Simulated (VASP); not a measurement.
# BeSi10N16 (a cell with a defect) in VASP: notebook

BeSi10N16 (a cell with a defect) is run at these levels: PBE; tasks: single point.

Program: VASP 6.6.1. These are calculated values, not measurements. Logs are shortened: lines on timing, memory, paths and dates and some standing lists are left out, and cuts for length are marked.

### Step 1. The cell of the first run

The cell holds a defect, 27 atoms: a = 7.663 Å, b = 7.663 Å, c = 5.852 Å, α = 90.00°, β = 90.00°, γ = 120.00°.

### Step 2. Single point, PBE

File INCAR:

```
PREC = Accurate
ENCUT = 520
EDIFF = 1E-6
ISMEAR = -1
SIGMA = 0.01
LREAL = F
LASPH = T
NELM = 120
ALGO = Normal
ISIF = 2
LWAVE = F
LCHARG = F
GGA = PE
NBANDS = 80
NELECT = 126.0
GGA_COMPAT = F
```

File KPOINTS:

```
regular mesh
0
Gamma
  1 1 1
```

File POSCAR:

```
BeSi10N16
1.0
    7.6633883300      0.0000000000      0.0000000000
   -3.8316941700      6.6366889800      0.0000000000
    0.0000000000      0.0000000000      5.8522780000
Si Be N
10 1 16
Direct
    0.2359143482      0.8318912976      0.3722781231
    0.8361785373      0.6021217517      0.1255372891
    0.1740991585      0.4029994652      0.3903897239
    0.5932678050      0.7707667132      0.3761768229
    0.7895011772      0.1841855851      0.1255432673
    0.2359136858      0.8318948450      0.8787902934
    0.8205990253      0.5895100084      0.6255403009
    0.1740997386      0.4030035474      0.8606948087
    0.5932706471      0.7707710587      0.8749044744
    0.7596330780      0.1855321716      0.6255411971
    0.4140169099      0.2014011874     -0.3744651285
    0.3342442758      0.6617086355      0.3699439244
    0.7244607211      0.3558619624      0.1255427092
    0.9679200792      0.6907829441      0.3820466166
    0.2895301086      0.9473108267      0.1255352320
    0.6715500261      0.7057883955      0.1255402496
    0.2749022466      0.2696109759      0.4923753723
    0.0591822261      0.3074952115      0.1255438960
    0.7157622353      0.0357787575      0.3772931950
    0.3342480240      0.6617145724      0.8811253736
    0.6571455716      0.3355087173      0.6255429699
    0.9679201799      0.6907827016      0.8690302985
    0.3259264291      0.9508939674      0.6255322765
    0.6679168125      0.7058561145      0.6255406181
    0.2748803552      0.2695878880      0.7587218254
    0.0140384126      0.3740832973      0.6255438244
    0.7157649332      0.0357827407      0.8737920705
```

Potentials or basis: VASP PAW PBE potentials, release 64 (Si, Be, N).

Started as:

```console
$ cat potpaw_PBE.64/Si/POTCAR potpaw_PBE.64/Be/POTCAR potpaw_PBE.64/N/POTCAR > POTCAR
$ mpirun -np 1 vasp_gam > vasp.out
```

OUTCAR:

```text
PREC = Accurate
   ENCUT = 520
   EDIFF = 1E-6
   ISMEAR = -1
   LREAL = F
   LASPH = T
   NELM = 120
   ISIF = 2
   GGA = PE
   NELECT = 126.0

 ion  position               nearest neighbor table
   1  0.236  0.832  0.372-  15 1.63  23 1.70  14 1.78  12 1.80   6 2.89   6 2.96   4 3.00   2 3.03
                             3 3.08   7 3.14
   2  0.836  0.602  0.126-  13 1.64  22 1.75  14 1.75  16 1.80   7 2.93   7 2.93   1 3.03   6 3.03
                             5 3.04   9 3.11   4 3.11
   3  0.174  0.403  0.390-  17 1.67  12 1.74  18 1.75  26 1.78   8 2.75   5 2.99   4 3.04  10 3.08
                             1 3.08   8 3.10
   4  0.593  0.771  0.376-  12 1.73  24 1.73  16 1.75  19 1.76   9 2.92   9 2.93   1 3.00   3 3.04
                             7 3.08   5 3.11   2 3.11  10 3.13
   5  0.790  0.184  0.126-  13 1.62  27 1.77  19 1.77  18 1.79  10 2.94  10 2.94   3 2.99   8 2.99
                             2 3.04   9 3.11   4 3.11
   6  0.236  0.832  0.879-  15 1.63  23 1.70  22 1.78  20 1.80   1 2.89   1 2.96   9 3.00   2 3.03
                             8 3.08   7 3.14
   7  0.821  0.590  0.626-  21 1.71  22 1.74  14 1.74  24 1.79  10 2.89   2 2.93   2 2.93   4 3.08
                             9 3.08   6 3.14   1 3.14
   8  0.174  0.403  0.861-  25 1.67  20 1.74  18 1.75  26 1.78   3 2.75   5 2.99   9 3.04  10 3.08
                             6 3.08   3 3.10
   9  0.593  0.771  0.875-  20 1.73  24 1.73  16 1.75  27 1.76   4 2.92   4 2.93   6 3.00   8 3.04
                             7 3.08   5 3.11   2 3.11  10 3.13
  10  0.760  0.186  0.626-  21 1.69  26 1.75  27 1.78  19 1.78  11 2.71   7 2.89   5 2.94   5 2.94
                             3 3.08   8 3.08   9 3.13   4 3.13
  11  0.414  0.201  0.626-  17 1.60  25 1.60  21 1.62  23 1.69  10 2.71
  12  0.334  0.662  0.370-   4 1.73   3 1.74   1 1.80
  13  0.724  0.356  0.126-   5 1.62   2 1.64
  14  0.968  0.691  0.382-   7 1.74   2 1.75   1 1.78
  15  0.290  0.947  0.126-   6 1.63   1 1.63
  16  0.672  0.706  0.126-   4 1.75   9 1.75   2 1.80
  17  0.275  0.270  0.492-  25 1.56  11 1.60   3 1.67
  18  0.059  0.307  0.126-   3 1.75   8 1.75   5 1.79
  19  0.716  0.036  0.377-   4 1.76   5 1.77  10 1.78
  20  0.334  0.662  0.881-   9 1.73   8 1.74   6 1.80
  21  0.657  0.336  0.626-  11 1.62  10 1.69   7 1.71
  22  0.968  0.691  0.869-   7 1.74   2 1.75   6 1.78
  23  0.326  0.951  0.626-  11 1.69   1 1.70   6 1.70
  24  0.668  0.706  0.626-   4 1.73   9 1.73   7 1.79
  25  0.275  0.270  0.759-  17 1.56  11 1.60   8 1.67
  26  0.014  0.374  0.626-  10 1.75   8 1.78   3 1.78
  27  0.716  0.036  0.874-   9 1.76   5 1.77  10 1.78

  LATTYP: Found a hexagonal cell.
 ALAT       =     7.6633883300
 C/A-ratio  =     0.7636671597

  Lattice vectors:

 A1 = (   7.6633883300,   0.0000000000,   0.0000000000)
 A2 = (  -3.8316941700,   6.6366889800,   0.0000000000)
 A3 = (   0.0000000000,   0.0000000000,   5.8522780000)

Analysis of symmetry for initial positions (statically):
=====================================================================
 Subroutine PRICEL returns:
 Original cell was already a primitive cell.

 Routine SETGRP: Setting up the symmetry group for a
 hexagonal supercell.

 Subroutine GETGRP returns: Found  1 space group operations
 (whereof  1 operations were pure point group operations)
 out of a pool of 24 trial point group operations.

The static configuration has the point symmetry C_1 .

Analysis of symmetry for dynamics (positions and initial velocities):
=====================================================================
 Subroutine PRICEL returns:
 Original cell was already a primitive cell.

 Routine SETGRP: Setting up the symmetry group for a
 hexagonal supercell.

 Subroutine GETGRP returns: Found  1 space group operations
 (whereof  1 operations were pure point group operations)
 out of a pool of 24 trial point group operations.

The dynamic configuration has the point symmetry C_1 .

 Subroutine INISYM returns: Found  1 space group operations
[... 43 lines left out ...]
   TEBEG  =    0.0;   TEEND  =   0.0 temperature during run
   PSTRESS=    0.0 pullay stress
   NELECT =     126.0000    total number of electrons
   NUPDOWN=      -1.0000    fix difference up-down
   EMIN   =  10.00;   EMAX   =-10.00  energy-range for DOS
   EFERMI =   0.00;   METHOD = LEGACY
   ISMEAR =    -1;   SIGMA  =   0.01  broadening in eV -4-tet -1-fermi 0-gaus
   EFERMI_NEDOS =   21; number of points for ismear=-14 and -15
   IALGO  =     38    algorithm
   IMIX   =      4    mixing-type and parameters
     AMIX     =   0.40;   BMIX     =  1.00
     AMIX_MAG =   1.60;   BMIX_MAG =  1.00
  volume/ion in A,a.u.               =      11.02        74.39
  Fermi-wavevector in a.u.,A,eV,Ry     =   1.229228  2.322905 20.558438  1.511003
  Thomas-Fermi vector in A             =   2.364124
   LORBIT       =      0    0 simple, 1 ext, 2 COOP (PROOUT), +10 PAW based schemes
   GGA     = PE    functional components
   LHFCALC =     F    Hartree Fock is set to
   AEXX    =    0.0000 exact exchange contribution
   IVDW    =     0    specifies the selected vdW correction
   LEPSILON=     F    determine dielectric tensor
   LRPA    =     F    only Hartree local field effects (RPA)
 non-spin polarized calculation
  energy-cutoff  :      520.00
  volume of cell :      297.64
 maximum number of plane-waves:      3980
 NGX is ok and might be reduce to    60
   NGX = 29   NGY = 29   NGZ = 21

 number of electron     125.9999993 magnetization

 Free energy of the ion-electron system (eV)
  ---------------------------------------------------
  ext. energy  EPLUGINS =         0.00000000
  ---------------------------------------------------
  free energy    TOTEN  =      -182.82342192 eV

  energy without entropy =     -182.82342192  energy(sigma->0) =     -182.82342192

 E-fermi :   6.9371     XC(G=0): -10.4879

 val. band max:        6.6126466378   @ k =   0.0000   0.0000   0.0000
 cond. band min:       9.3410218091   @ k =   0.0000   0.0000   0.0000
 fundamental gap:      2.7283751712
 Fermi energy:         6.9371495683

 k-point     1 :       0.0000    0.0000    0.0000
  band No.  band energies     occupation
      1     -12.7681      2.00000
      2     -11.7949      2.00000
      3     -11.2378      2.00000
      4     -10.8357      2.00000
      5     -10.5013      2.00000
      6     -10.3422      2.00000
[... 67 lines left out ...]
     74      11.8183      0.00000
     75      12.2661      0.00000
 [bands above 75 left out]

------------------------ aborting loop because EDIFF is reached ----------------------------------------

  FORCE on cell =-STRESS in cart. coord.  units (eV):
  Direction    XX          YY          ZZ          XY          YZ          ZX
  --------------------------------------------------------------------------------------
  -------------------------------------------------------------------------------------
  Total       48.5769641     36.0648162     53.1010304     -3.5699268      0.0006829      0.0018792
  in kB      261.4831482    194.1319688    285.8355774    -19.2164272      0.0036761      0.0101157
  external PRESSURE =     247.1502315 kB  Pullay stress =       0.0000000 kB

 VOLUME and BASIS-vectors are now :
 -----------------------------------------------------------------------------
  energy-cutoff  :      520.00
  volume of cell :      297.64
      direct lattice vectors                 reciprocal lattice vectors
     7.663388330  0.000000000  0.000000000     0.130490582  0.075338772  0.000000000
    -3.831694170  6.636688980  0.000000000     0.000000000  0.150677545  0.000000000
     0.000000000  0.000000000  5.852278000     0.000000000  0.000000000  0.170873632

 POSITION                                       TOTAL-FORCE (eV/Angst)
 -----------------------------------------------------------------------------------
     -1.37965      5.52100      2.17868        -0.008334     -0.004024      0.003786
      4.10081      3.99609      0.73468        -0.014302      0.020264      0.000439
     -0.20998      2.67458      2.28467        -0.008503      0.005494     -0.014471
      1.59310      5.11534      2.20149         0.012931     -0.001579      0.002967
      5.34451      1.22238      0.73471         0.010740     -0.024094     -0.000074
     -1.37967      5.52103      5.14293        -0.008047     -0.003910     -0.003871
[... 19 lines left out ...]
     -1.32579      2.48267      3.66086         0.022976     -0.006447     -0.000410
      5.34808      0.23748      5.11367        -0.002532      0.002893      0.000949
 -----------------------------------------------------------------------------------
    total drift:                                0.000295      0.000475      0.000075

  FREE ENERGIE OF THE ION-ELECTRON SYSTEM (eV)
  ---------------------------------------------------
  free  energy   TOTEN  =      -182.8234219222 eV

  energy  without entropy=     -182.8234219222  energy(sigma->0) =     -182.82342192
```

It took 73 s on 1 thread of Intel Xeon 8481C, shared host; peak memory 0.4 GiB.

What came out:

| Item | Value |
| --- | --- |
| Free energy | -182.8234 eV |
| Largest force | 0.062 eV/Å |

Forces in eV/Å, atoms in the order of the input:
```
Si  -0.008 -0.004  0.004
Si  -0.014  0.020  0.000
Si  -0.009  0.005 -0.014
Si   0.013 -0.002  0.003
Si   0.011 -0.024  0.000
Si  -0.008 -0.004 -0.004
Si  -0.007  0.011  0.000
Si  -0.008  0.005  0.015
Si   0.013 -0.002 -0.003
Si   0.010 -0.017  0.000
Be   0.037  0.001  0.000
N   -0.011 -0.002  0.000
N    0.001  0.008  0.000
N    0.011  0.003 -0.003
N    0.005 -0.011  0.000
N    0.001  0.005  0.000
N   -0.018  0.009 -0.059
N   -0.005  0.012  0.000
N   -0.003  0.003 -0.001
N   -0.011 -0.002  0.000
N   -0.013  0.003  0.000
N    0.011  0.003  0.003
N   -0.001 -0.029  0.000
N    0.000  0.001  0.000
N   -0.017  0.010  0.058
N    0.023 -0.006  0.000
N   -0.003  0.003  0.001
```

Caveat: the k points lie up to 1.07 Å⁻¹ apart, too coarse for converged energies, forces and pressures; the cell carries a net charge on a neutralising background, which shifts energy and pressure; the cell is charged against a uniform background, so pressure and absolute levels hang on convention.

### Step 3. Single point, PBE

File INCAR:

```
PREC     = Accurate       # precision mode
ENCUT    = 520            # plane-wave cutoff, eV
EDIFF    = 1E-6           # SCF threshold, eV
ISMEAR   = -1             # smearing method
SIGMA    = 0.01           # smearing width, eV
LREAL    = F              # projectors in reciprocal space
LASPH    = T              # aspherical terms in the spheres
NELM     = 120            # most SCF steps
ALGO     = Normal         # electronic algorithm
ISIF     = 2              # what is computed and relaxed
LWAVE    = F              # write WAVECAR
LCHARG   = T              # write CHGCAR
GGA      = PE             # functional
LELF     = T              # ELF
LVHAR    = T            
NELECT   = 126.0        
NBANDS   = 80             # bands
GGA_COMPAT= F
```

File KPOINTS:

```
Automatic mesh
0
Gamma
  1 1 1
```

File POSCAR:

```
BeSi10N16
1.0
    7.6633883300      0.0000000000      0.0000000000
   -3.8316941700      6.6366889800      0.0000000000
    0.0000000000      0.0000000000      5.8522780000
Si Be N
10 1 16
Direct
    0.2343027466      0.8372293800      0.3705473322
    0.8345669092      0.6074598361      0.1238064904
    0.1724875954      0.4083375021      0.3886589120
    0.5916561894      0.7761047739      0.3744459850
    0.7878895969      0.1895237224      0.1238124710
    0.2343021306      0.8372328456      0.8770594972
    0.8189874798      0.5948481256      0.6238095661
    0.1724881942      0.4083415703      0.8589639795
    0.5916590267      0.7761091435      0.8731736599
    0.7580215036      0.1908701770      0.6238104205
    0.4124053726      0.2067392346      0.6238040982
    0.3326327158      0.6670466272      0.3682131983
    0.7228491708      0.3611999910      0.1238119584
    0.9663084666      0.6961210649      0.3803158360
    0.2879184608      0.9526488312      0.1238044399
    0.6699383887      0.7111264388      0.1238093952
    0.2732906635      0.2749490002      0.4906446686
    0.0575706634      0.3128332526      0.1238131545
    0.7141507263      0.0411168884      0.3755624733
    0.3326365123      0.6670526543      0.8793946562
    0.6555339967      0.3408467696      0.6238121292
    0.9663085769      0.6961207635      0.8672995370
    0.3243148895      0.9562320939      0.6238015351
    0.6663052448      0.7111942437      0.6238099079
    0.2732688279      0.2749259466      0.7569910384
    0.0124268618      0.3794214265      0.6238129836
    0.7141533375      0.0411208060      0.8720612726
```

Potentials or basis: VASP PAW PBE potentials, release 64 (Si, Be, N).

Started as:

```console
$ cat potpaw_PBE.64/Si/POTCAR potpaw_PBE.64/Be/POTCAR potpaw_PBE.64/N/POTCAR > POTCAR
$ mpirun -np 1 vasp_gam > vasp.out
```

It took 56 s on 1 thread of Intel Xeon 8481C, shared host; peak memory 0.4 GiB.

The run converged. Its results:

```
Free energy   : -182.8234 eV
Largest force : 0.062 eV/Å
```

Forces on the atoms (eV/Å):
```
Si  -0.008 -0.004  0.004
Si  -0.014  0.020  0.000
Si  -0.008  0.006 -0.014
Si   0.013 -0.002  0.003
Si   0.011 -0.024  0.000
Si  -0.008 -0.004 -0.004
Si  -0.007  0.011  0.000
Si  -0.008  0.005  0.015
Si   0.013 -0.002 -0.003
Si   0.010 -0.016  0.000
Be   0.037  0.001  0.001
N   -0.011 -0.002  0.000
N    0.001  0.008  0.000
N    0.010  0.003 -0.003
N    0.006 -0.011  0.000
N    0.001  0.005  0.000
N   -0.018  0.009 -0.059
N   -0.005  0.012  0.000
N   -0.002  0.003 -0.001
N   -0.011 -0.002  0.000
N   -0.013  0.003  0.000
N    0.011  0.003  0.003
N   -0.001 -0.029  0.000
N   -0.001  0.001  0.000
N   -0.017  0.009  0.058
N    0.023 -0.006  0.000
N   -0.003  0.003  0.001
```

Levels at points of the mesh, in eV from the Fermi level:
```
           k point  band 59  band 60  band 61  band 62  band 63  band 64  band 65  band 66  band 67  band 68
(0.00, 0.00, 0.00)    -1.84    -1.69    -1.57    -1.05    -0.32     2.41     2.79     2.90     2.92     3.03
```

Caveat: the k points lie up to 1.07 Å⁻¹ apart, too coarse for converged energies, forces and pressures; the cell carries a net charge on a neutralising background, which shifts energy and pressure; the cell is charged against a uniform background, so pressure and absolute levels hang on convention.

### Step 4. Single point, PBE

File INCAR:

```
SYSTEM = BeSi10N16
PREC = Accurate
ENCUT = 520
EDIFF = 1E-6
ISMEAR = -1
SIGMA = 0.01
LREAL = .FALSE.
LASPH = .TRUE.
NELM = 120
ALGO = Normal
ISIF = 2
LWAVE = .FALSE.
LCHARG = .FALSE.
GGA = PE
NELECT = 126.0
NBANDS = 80
GGA_COMPAT = .FALSE.
```

File KPOINTS:

```
regular mesh
0
G
  1 1 1
  0 0 0
```

File POSCAR:

```
BeSi10N16
1.0
    7.6633883300      0.0000000000      0.0000000000
   -3.8316941700      6.6366889800      0.0000000000
    0.0000000000      0.0000000000      5.8522780000
Si Be N
10 1 16
Direct
    0.2354738193      0.8321828877      0.3791368079
    0.8201801224      0.5898528636      0.1258562905
    0.1736915215      0.4033178303      0.3610365058
    0.5928113880      0.7710599390      0.3752085940
    0.7591749933      0.1858592445      0.1258591953
    0.2354819091      0.8322082015      0.8726053342
    0.8357811312      0.6025139964      0.6258591953
    0.1736930691      0.4033360623      0.8906709490
    0.5928099743      0.7710641580      0.8765086006
    0.7891277584      0.1844950100      0.6258564614
    0.4136209337      0.2017637114      0.1258339060
    0.3337964858      0.6620265035      0.3814970854
    0.6567278289      0.3358653700      0.1258499682
    0.9674974635      0.6911746224      0.3693378886
    0.3255660388      0.9512277913      0.1258747448
    0.6674444591      0.7061513677      0.1258561196
    0.2745584191      0.2700094890      0.2590305860
    0.0136486546      0.3743597157      0.1258612458
    0.7152765851      0.0360869706      0.3740888591
    0.3337978625      0.6620441327      0.8702240393
    0.7242098292      0.3562701231      0.6258402284
    0.9674983499      0.6911693487      0.8823808438
    0.2890407852      0.9476021882      0.6258614167
    0.6711040144      0.7061301221      0.6258614167
    0.2745892964      0.2700399258      0.9926221892
    0.0587860161      0.3076607938      0.6258600497
    0.7152792919      0.0360913402      0.8776256015
```

Started as:

```console
$ cat potpaw_PBE.64/Si/POTCAR potpaw_PBE.64/Be/POTCAR potpaw_PBE.64/N/POTCAR > POTCAR
$ mpirun -np 1 vasp_gam > vasp.out
```

It took 2.3 min on 1 thread of Intel Xeon (Emerald Rapids), shared host; peak memory 0.4 GiB.

Results (log left out):

* Free energy: -182.8234 eV
* Largest force: 0.056 eV/Å

Forces in eV/Å, atoms in the order of the input:
```
Si  -0.008  0.004 -0.011
Si  -0.010  0.013  0.000
Si  -0.008  0.002  0.011
Si   0.011  0.004 -0.001
Si   0.015 -0.017  0.000
Si  -0.008  0.001  0.009
Si  -0.014  0.020  0.000
Si  -0.008  0.003 -0.011
Si   0.011  0.004  0.001
Si   0.006 -0.026  0.000
Be   0.037 -0.003  0.001
N   -0.011 -0.005 -0.002
N   -0.009  0.004  0.000
N    0.010  0.001  0.001
N   -0.005 -0.031 -0.001
N    0.001  0.001  0.000
N   -0.014  0.008  0.054
N    0.013 -0.007 -0.001
N    0.000  0.003  0.005
N   -0.011 -0.006  0.002
N    0.002  0.005  0.000
N    0.010  0.002 -0.001
N    0.006 -0.008  0.001
N    0.006  0.002  0.000
N   -0.015  0.007 -0.052
N   -0.007  0.017 -0.001
N    0.000  0.003 -0.005
```

Levels at points of the mesh, in eV from the Fermi level:
```csv
k point,band 60,band 61,band 62,band 63,band 64,band 65,band 66,band 67
"(0.00, 0.00, 0.00)",-1.69,-1.57,-1.05,-0.32,2.41,2.79,2.90,2.92
```

Caveat: the k points lie up to 1.07 Å⁻¹ apart, too coarse for converged energies, forces and pressures; the cell carries a net charge on a neutralising background, which shifts energy and pressure; the cell is charged against a uniform background, so pressure and absolute levels hang on convention.
